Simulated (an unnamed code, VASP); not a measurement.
# Two plane-wave programs on BeH2

The input INCAR:

```
PREC = Accurate
ENCUT = 520
EDIFF = 1E-6
ISMEAR = 0
SIGMA = 0.1
LREAL = Auto
LASPH = T
NELM = 80
ALGO = Normal
ISIF = 2
LWAVE = F
LCHARG = F
GGA = PE
NBANDS = 34
```

The input KPOINTS:

```
Automatic mesh
0
Gamma
  6 6 2
```

POSCAR

```
BeH2
1.0
    3.8957257700      0.0000000000      0.0000000000
   -1.9478628800      3.3737974800      0.0000000000
    0.0000000000      0.0000000000     12.7556495300
Be H
8 16
Direct
    0.6666666700      0.3333333300      0.8440196800
    0.3333333300      0.6666666700      0.3440196800
    0.0000000000      0.0000000000      0.5940721300
    0.0000000000      0.0000000000      0.0940721300
    0.6666666700      0.3333333300      0.6559803200
    0.3333333300      0.6666666700      0.1559803200
    0.0000000000      0.0000000000      0.4059278700
    0.0000000000      0.0000000000      0.9059278700
    0.6666666700      0.3333333300      0.7500000000
    0.3896191100      0.1379687100      0.8901360100
    0.8620312900      0.2516504000      0.8901360100
    0.7483496000      0.6103808900      0.8901360100
    0.3333333300      0.6666666700      0.2500000000
    0.1379687100      0.3896191100      0.3901360100
    0.2516504000      0.8620312900      0.3901360100
    0.6103808900      0.7483496000      0.3901360100
    0.7483496000      0.6103808900      0.6098639900
    0.8620312900      0.2516504000      0.6098639900
    0.3896191100      0.1379687100      0.6098639900
    0.0000000000      0.0000000000      0.5000000000
    0.6103808900      0.7483496000      0.1098639900
    0.2516504000      0.8620312900      0.1098639900
    0.1379687100      0.3896191100      0.1098639900
    0.0000000000      0.0000000000      0.0000000000
```

Input for the unnamed code:

```yaml
crystal:
  lattice:
    - [3.89572577, 0.0, 0.0]
    - [-1.94786288, 3.37379748, 0.0]
    - [0.0, 0.0, 12.75564953]
  atoms:
    - { symbol: Be, position: [0.66666667, 0.33333333, 0.84401968] }
    - { symbol: Be, position: [0.33333333, 0.66666667, 0.34401968] }
    - { symbol: Be, position: [0.0, 0.0, 0.59407213] }
    - { symbol: Be, position: [0.0, 0.0, 0.09407213] }
    - { symbol: Be, position: [0.66666667, 0.33333333, 0.65598032] }
    - { symbol: Be, position: [0.33333333, 0.66666667, 0.15598032] }
    - { symbol: Be, position: [0.0, 0.0, 0.40592787] }
    - { symbol: Be, position: [0.0, 0.0, 0.90592787] }
    - { symbol: H, position: [0.66666667, 0.33333333, 0.75] }
    - { symbol: H, position: [0.38961911, 0.13796871, 0.89013601] }
    - { symbol: H, position: [0.86203129, 0.2516504, 0.89013601] }
    - { symbol: H, position: [0.7483496, 0.61038089, 0.89013601] }
    - { symbol: H, position: [0.33333333, 0.66666667, 0.25] }
    - { symbol: H, position: [0.13796871, 0.38961911, 0.39013601] }
    - { symbol: H, position: [0.2516504, 0.86203129, 0.39013601] }
    - { symbol: H, position: [0.61038089, 0.7483496, 0.39013601] }
    - { symbol: H, position: [0.7483496, 0.61038089, 0.60986399] }
    - { symbol: H, position: [0.86203129, 0.2516504, 0.60986399] }
    - { symbol: H, position: [0.38961911, 0.13796871, 0.60986399] }
    - { symbol: H, position: [0.0, 0.0, 0.5] }
    - { symbol: H, position: [0.61038089, 0.7483496, 0.10986399] }
    - { symbol: H, position: [0.2516504, 0.86203129, 0.10986399] }
    - { symbol: H, position: [0.13796871, 0.38961911, 0.10986399] }
    - { symbol: H, position: [0.0, 0.0, 0.0] }
basis:
  ecutwfc: 420
kpoints:
  mp_grid: { grid: [6, 6, 2] }
hamiltonian:
  xc: pbe
scf:
  occupations: { method: gaussian, width: 0.1 }
  lower_state_search: "off"
output:
  forces: true
  stress: true
  eigenvalues: true
```

Alike in both runs: task single point; functional PBE; k mesh 6 × 6 × 2; occupations gaussian, width 0.1 eV; no spin polarisation.

|  | VASP | unnamed code |
| --- | --- | --- |
| version | VASP 6.6.1 | unnamed code |
| potentials or method | VASP PAW PBE potentials, release 64 (Be, H), cutoff 520 eV | scalar-relativistic, plane waves, PAW |
| valence electrons in the cell | 32 | 32 |

```tsv
	VASP	unnamed code	unnamed code less VASP
gap on the k mesh at the Fermi level (eV)	6.76	6.76	+0.008
least direct gap on the mesh (eV)	7.13	7.14	+0.006
rms of the force components (eV/Å)	2.172	2.179	+0.0067
```

Atom by atom the forces differ by 0.008 eV/Å (rms over components). The functional is the same, so the differences come from potentials, cutoffs and numerics.

How long it took:

|  | unnamed code | VASP |
| --- | --- | --- |
| wall time | 4.3 s | not given |
| run on | 1 thread | 1 core |
| processor | AMD EPYC 7R43 (Zen 3) | Intel Xeon Platinum 8259CL (Skylake/Cascade Lake) |
| launch command | `dft run input.yaml --threads 1 --pin off --max-ram 2560MiB --backend cpu --events-out ev --progress --plain --runs-dir out` | `mpirun -np 1 vasp_std > vasp.out` |

Each run was timed once on a shared host, so it is rough. A run may also have computed things that aren't shown. The unnamed code was a development build.
